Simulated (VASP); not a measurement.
# TaS2 (r.a) in VASP: single point with PBEsol+D4

Aim: the single point of TaS2 (r.a) with PBEsol+D4.

Program: VASP 6.6.1. These are calculated values, not measurements. Logs are shortened: lines on timing, memory, paths and dates and some standing lists are left out, and cuts for length are marked.

### 1 The cell of the first run

The cell holds a slab with vacuum, 3 atoms: a = 3.236 Å, b = 3.236 Å, c = 24.520 Å, α = 90.00°, β = 90.00°, γ = 120.00°.

### 2 Single point, PBEsol+D4

Contents of INCAR:

```
PREC     = Accurate       # precision mode
ENCUT    = 400            # plane-wave cutoff, eV
EDIFF    = 1E-6           # SCF threshold, eV
ISMEAR   = 0              # smearing method
SIGMA    = 0.04           # smearing width, eV
LREAL    = F              # projectors in reciprocal space
LASPH    = T              # aspherical terms in the spheres
NELM     = 120            # most SCF steps
ALGO     = Normal         # electronic algorithm
ISIF     = 2              # what is computed and relaxed
LWAVE    = F              # write WAVECAR
LCHARG   = F              # write CHGCAR
LDIPOL   = T            
IDIPOL   = 3            
DIPOL    = 0.5 0.5 0.376
GGA      = PS             # functional
IVDW     = 13             # dispersion correction
NBANDS   = 18             # bands
GGA_COMPAT= F            
NELMDL   = -8
```

Contents of KPOINTS:

```
Automatic mesh
0
Gamma
  12 12 1
```

Contents of POSCAR:

```
TaS2
1.0
    3.2356025453      0.0000000000      0.0000000000
   -1.6178012726      2.8021140008      0.0000000000
    0.0000000000      0.0000000000     24.5200000000
S Ta
2 1
Direct
    0.6666666667      0.3333333333      0.3120796020
    0.6666666667      0.3333333333      0.4406759338
    0.3333333333      0.6666666667      0.3765068420
```

Potentials or basis: VASP PAW PBE potentials, release 64 (S, Ta_pv).

Started as:

```sh
cat potpaw_PBE.64/S/POTCAR potpaw_PBE.64/Ta_pv/POTCAR > POTCAR
mpirun -np 1 vasp_std > vasp.out
```

OUTCAR:

```text
PREC = Accurate
   ENCUT = 400
   EDIFF = 1E-6
   ISMEAR = 0
   LREAL = F
   LASPH = T
   NELM = 120
   ISIF = 2
   GGA = PS
   IVDW = 13
   NELMDL = -8

 ion  position               nearest neighbor table
   1  0.667  0.333  0.312-   3 2.45   3 2.45   3 2.45
   2  0.667  0.333  0.441-   3 2.44   3 2.44   3 2.44
   3  0.333  0.667  0.377-   2 2.44   2 2.44   2 2.44   1 2.45   1 2.45   1 2.45

  LATTYP: Found a hexagonal cell.
 ALAT       =     3.2356025453
 C/A-ratio  =     7.5781866458

  Lattice vectors:

 A1 = (   3.2356025453,   0.0000000000,   0.0000000000)
 A2 = (  -1.6178012726,   2.8021140008,   0.0000000000)
 A3 = (   0.0000000000,   0.0000000000,  24.5200000000)

Analysis of symmetry for initial positions (statically):
=====================================================================
 Subroutine PRICEL returns:
 Original cell was already a primitive cell.

 Routine SETGRP: Setting up the symmetry group for a
 hexagonal supercell.

 Subroutine GETGRP returns: Found  6 space group operations
 (whereof  6 operations were pure point group operations)
 out of a pool of 24 trial point group operations.

The static configuration has the point symmetry C_3v.

Analysis of symmetry for dynamics (positions and initial velocities):
=====================================================================
 Subroutine PRICEL returns:
 Original cell was already a primitive cell.

 Routine SETGRP: Setting up the symmetry group for a
 hexagonal supercell.

 Subroutine GETGRP returns: Found  6 space group operations
 (whereof  6 operations were pure point group operations)
 out of a pool of 24 trial point group operations.

The dynamic configuration has the point symmetry C_3v.

 Subroutine INISYM returns: Found  6 space group operations
 (whereof  6 operations are pure point group operations),
 and found     1 'primitive' translations

----------------------------------------------------------------------------------------

                                     Primitive cell

  volume of cell :     222.3112

  direct lattice vectors                    reciprocal lattice vectors
     3.235602545  0.000000000  0.000000000     0.309061446  0.178436709  0.000000000
    -1.617801273  2.802114001  0.000000000     0.000000000  0.356873418  0.000000000
     0.000000000  0.000000000 24.520000000     0.000000000  0.000000000  0.040783034

  length of vectors
     3.235602545  3.235602545 24.520000000     0.356873418  0.356873418  0.040783034

  position of ions in fractional coordinates (direct lattice)
     0.666666667  0.333333333  0.312079602
     0.666666667  0.333333333  0.440675934
     0.333333333  0.666666667  0.376506842

  ion indices of the primitive-cell ions
   primitive index   ion index
                 1           1
                 2           2
                 3           3

----------------------------------------------------------------------------------------

 KPOINTS: Automatic mesh

Automatic generation of k-mesh.
 Grid dimensions read from file:
 generate k-points for:   12   12    1

 Generating k-lattice:

  Cartesian coordinates                     Fractional coordinates (reciprocal lattice)
     0.025755120  0.014869726  0.000000000     0.083333333  0.000000000  0.000000000
     0.000000000  0.029739451  0.000000000     0.000000000  0.083333333  0.000000000
     0.000000000  0.000000000  0.040783034     0.000000000  0.000000000  1.000000000

  Length of vectors
     0.029739451  0.029739451  0.040783034

  Shift w.r.t. Gamma in fractional coordinates (k-lattice)
     0.000000000  0.000000000  0.000000000

 Subroutine IBZKPT returns following result:
 ===========================================

 Found     19 irreducible k-points:

 Following reciprocal coordinates:
            Coordinates               Weight
  0.000000  0.000000  0.000000      1.000000
  0.083333 -0.000000  0.000000      6.000000
  0.166667 -0.000000  0.000000      6.000000
  0.250000 -0.000000  0.000000      6.000000
  0.333333 -0.000000  0.000000      6.000000
  0.416667  0.000000  0.000000      6.000000
[... 11 lines left out ...]
  0.333333  0.250000  0.000000     12.000000
  0.333333  0.333333  0.000000      2.000000
   k-points           NKPTS =     19   k-points in BZ     NKDIM =     19   number of bands    NBANDS=     18
   number of dos      NEDOS =    301   number of ions     NIONS =      3
   total plane-waves  NPLWV =  92160
   dimension x,y,z NGX =    24 NGY =   24 NGZ =  160
   dimension x,y,z NGXF=    48 NGYF=   48 NGZF=  320
   ions per type =               2   1
   NGX,Y,Z   is equivalent  to a cutoff of  12.33, 12.33, 10.85 a.u.
   NGXF,Y,Z  is equivalent  to a cutoff of  24.66, 24.66, 21.70 a.u.
 SYSTEM =  unknown system
   PREC   = accura    normal or accurate (medium, high low for compatibility)
   ISTART =      0    job   : 0-new  1-cont  2-samecut
   ICHARG =      2    charge: 1-file 2-atom 10-const
   ISPIN  =      1    spin polarized calculation?
   LNONCOLLINEAR =      F non collinear calculations
   LSORBIT =      F    spin-orbit coupling
   LASPH  =      T    aspherical Exc in radial PAW
   ENCUT  =  400.0 eV  29.40 Ry    5.42 a.u.   5.28  5.28 39.99*2*pi/ulx,y,z
   NELM   =    120;   NELMIN=  2; NELMDL= -8     # of ELM steps
   EDIFF  = 0.1E-05   stopping-criterion for ELM
   LREAL  =      F    real-space projection
   EDIFFG = 0.1E-04   stopping-criterion for IOM
   NSW    =      0    number of steps for IOM
   IBRION =     -1    ionic relax: 0-MD 1-quasi-New 2-CG
   NFREE  =      0    steps in history (QN), initial steepest desc. (CG)
   ISIF   =      2    stress and relaxation
   ISYM   =      2    0-nonsym 1-usesym 2-fastsym
   POTIM  = 0.5000    time-step for ionic-motion
   TEBEG  =    0.0;   TEEND  =   0.0 temperature during run
   PSTRESS=    0.0 pullay stress
   NELECT =      23.0000    total number of electrons
   NUPDOWN=      -1.0000    fix difference up-down
   EMIN   =  10.00;   EMAX   =-10.00  energy-range for DOS
   EFERMI =   0.00;   METHOD = LEGACY
   ISMEAR =     0;   SIGMA  =   0.04  broadening in eV -4-tet -1-fermi 0-gaus
   EFERMI_NEDOS =   21; number of points for ismear=-14 and -15
   IALGO  =     38    algorithm
   IMIX   =      4    mixing-type and parameters
     AMIX     =   0.40;   BMIX     =  1.00
     AMIX_MAG =   1.60;   BMIX_MAG =  1.00
  volume/ion in A,a.u.               =      74.10       500.08
  Fermi-wavevector in a.u.,A,eV,Ry     =   0.768535  1.452320  8.036227  0.590646
  Thomas-Fermi vector in A             =   1.869329
   LORBIT       =      0    0 simple, 1 ext, 2 COOP (PROOUT), +10 PAW based schemes
   GGA     = PS    functional components
   LHFCALC =     F    Hartree Fock is set to
   AEXX    =    0.0000 exact exchange contribution
   IVDW    =    13    specifies the selected vdW correction
   LEPSILON=     F    determine dielectric tensor
   LRPA    =     F    only Hartree local field effects (RPA)
 non-spin polarized calculation
 Gauss-broadening in eV      SIGMA  =   0.04
  energy-cutoff  :      400.00
  volume of cell :      222.31
 maximum number of plane-waves:      4065
 NGX is ok and might be reduce to    24
   NGX = 11   NGY = 11   NGZ = 79

 dipolmoment           0.000000      0.000000      0.000157 electrons x Angstroem

 number of electron      23.0000004 magnetization

 dipolmoment           0.000000      0.000000     -0.000762 electrons x Angstroem

 Free energy of the ion-electron system (eV)
  ---------------------------------------------------
  ext. energy  EPLUGINS =         0.00000000
  ---------------------------------------------------
  free energy    TOTEN  =       -24.55950568 eV

  energy without entropy =      -24.55752505  energy(sigma->0) =      -24.55851536

 E-fermi :  -3.2219     XC(G=0):  -3.0920

 val. band max:       -3.2467587125   @ k =   0.2500  -0.0000   0.0000
 cond. band min:      -3.0868818990   @ k =   0.3333   0.1667   0.0000
 fundamental gap:      0.1598768136
 Fermi energy:        -3.2219252786

 k-point     1 :       0.0000    0.0000    0.0000
  band No.  band energies     occupation
      1     -37.4545      2.00000
      2     -37.2661      2.00000
      3     -37.2661      2.00000
      4     -17.4022      2.00000
      5     -15.7774      2.00000
      6      -9.0260      2.00000
[... 10 lines left out ...]
     17       1.9067      0.00000
     18       2.4802      0.00000

 k-point     2 :       0.0833   -0.0000    0.0000
  band No.  band energies     occupation
      1     -37.4491      2.00000
      2     -37.2947      2.00000
      3     -37.2726      2.00000
      4     -17.2902      2.00000
      5     -15.7420      2.00000
      6      -8.8910      2.00000
[... 10 lines left out ...]
     17       2.3213      0.00000
     18       2.6168      0.00000

 k-point     3 :       0.1667   -0.0000    0.0000
  band No.  band energies     occupation
      1     -37.4342      2.00000
      2     -37.3721      2.00000
      3     -37.2902      2.00000
      4     -16.9727      2.00000
      5     -15.6416      2.00000
      6      -8.5253      2.00000
[... 10 lines left out ...]
     17       2.8963      0.00000
     18       3.0074      0.00000

 k-point     4 :       0.2500   -0.0000    0.0000
  band No.  band energies     occupation
      1     -37.4759      2.00000
      2     -37.4137      2.00000
      3     -37.3141      2.00000
      4     -16.5056      2.00000
      5     -15.4949      2.00000
      6      -8.1428      2.00000
[... 10 lines left out ...]
     17       3.4582      0.00000
     18       3.6077      0.00000

 k-point     5 :       0.3333   -0.0000    0.0000
  band No.  band energies     occupation
      1     -37.5776      2.00000
      2     -37.3932      2.00000
      3     -37.3380      2.00000
      4     -15.9844      2.00000
      5     -15.3346      2.00000
      6      -8.4327      2.00000
[... 10 lines left out ...]
     17       3.7647      0.00000
     18       4.2787      0.00000

 k-point     6 :       0.4167    0.0000    0.0000
  band No.  band energies     occupation
      1     -37.6509      2.00000
      2     -37.3781      2.00000
      3     -37.3553      2.00000
      4     -15.5519      2.00000
      5     -15.2066      2.00000
      6      -8.9341      2.00000
[... 202 lines left out ...]
 k-point    16 :       0.4167    0.1667    0.0000
  band No.  band energies     occupation
      1     -37.6440      2.00000
      2     -37.4264      2.00000
      3     -37.3678      2.00000
      4     -15.2437      2.00000
      5     -15.0905      2.00000
      6      -8.7320      2.00000
[... 10 lines left out ...]
     17       3.0317      0.00000
     18       5.7434      0.00000

 k-point    17 :       0.2500    0.2500    0.0000
  band No.  band energies     occupation
      1     -37.6022      2.00000
      2     -37.4404      2.00000
      3     -37.3726      2.00000
      4     -15.4017      2.00000
      5     -15.1327      2.00000
      6      -8.3495      2.00000
[... 10 lines left out ...]
     17       4.1605      0.00000
     18       5.1276      0.00000

 k-point    18 :       0.3333    0.2500    0.0000
  band No.  band energies     occupation
      1     -37.6071      2.00000
      2     -37.4815      2.00000
      3     -37.3651      2.00000
      4     -15.1659      2.00000
      5     -15.0497      2.00000
      6      -8.3166      2.00000
[... 10 lines left out ...]
     17       3.6959      0.00000
     18       4.9929      0.00000

 k-point    19 :       0.3333    0.3333    0.0000
  band No.  band energies     occupation
      1     -37.5758      2.00000
      2     -37.5300      2.00000
      3     -37.3623      2.00000
      4     -15.0806      2.00000
      5     -15.0135      2.00000
      6      -8.3711      2.00000
[... 10 lines left out ...]
     17       3.9644      0.00000
     18       4.4130      0.00000

------------------------ aborting loop because EDIFF is reached ----------------------------------------

 vacuum level on the upper side and lower side of the slab       (xc-potential included)        -0.015        -0.001

  DFT-D4 for vdW energy calculation

  Edisp (eV):   -0.38039

  FORCE on cell =-STRESS in cart. coord.  units (eV):
  Direction    XX          YY          ZZ          XY          YZ          ZX
  --------------------------------------------------------------------------------------
  -------------------------------------------------------------------------------------
  Total       1.55491     1.55491    -0.01898     0.00000     0.00000    -0.00000
  in kB      11.20612    11.20612    -0.13679     0.00000     0.00000    -0.00000
  external pressure =        7.43 kB  Pullay stress =        0.00 kB

 VOLUME and BASIS-vectors are now :
 -----------------------------------------------------------------------------
  energy-cutoff  :      400.00
  volume of cell :      222.31
      direct lattice vectors                 reciprocal lattice vectors
     3.235602545  0.000000000  0.000000000     0.309061446  0.178436709  0.000000000
    -1.617801273  2.802114001  0.000000000     0.000000000  0.356873418  0.000000000
     0.000000000  0.000000000 24.520000000     0.000000000  0.000000000  0.040783034

 POSITION                                       TOTAL-FORCE (eV/Angst)
 -----------------------------------------------------------------------------------
      1.61780      0.93404      7.65219         0.000000      0.000000      0.039954
      1.61780      0.93404     10.80537         0.000000      0.000000      0.041083
     -0.00000      1.86808      9.23195        -0.000000      0.000000     -0.081037
 -----------------------------------------------------------------------------------
    total drift:                               -0.000000      0.000000      0.000120

  FREE ENERGIE OF THE ION-ELECTRON SYSTEM (eV)
  ---------------------------------------------------
  free  energy   TOTEN  =       -24.9398976341 eV

  energy  without entropy=      -24.9379170010  energy(sigma->0) =      -24.93890732

 vacuum level on the upper side and lower side of the slab         2.696         2.711
```

It took 2.5 min on 1 thread of Intel Xeon 8259CL, shared host; peak memory 0.29 GiB.

What came out:

```
Free energy                : -24.9399 eV
Largest force              : 0.081 eV/Å
Dispersion energy per atom : -0.127 eV
```

Forces in eV/Å, atoms in the order of the input:
```
S    0.000  0.000  0.040
S    0.000  0.000  0.041
Ta   0.000  0.000 -0.081
```

Caveat: the PAW data sets were made with another functional, which shifts forces and pressure a little; spin-orbit coupling is left out, which moves the levels of the heavy elements.
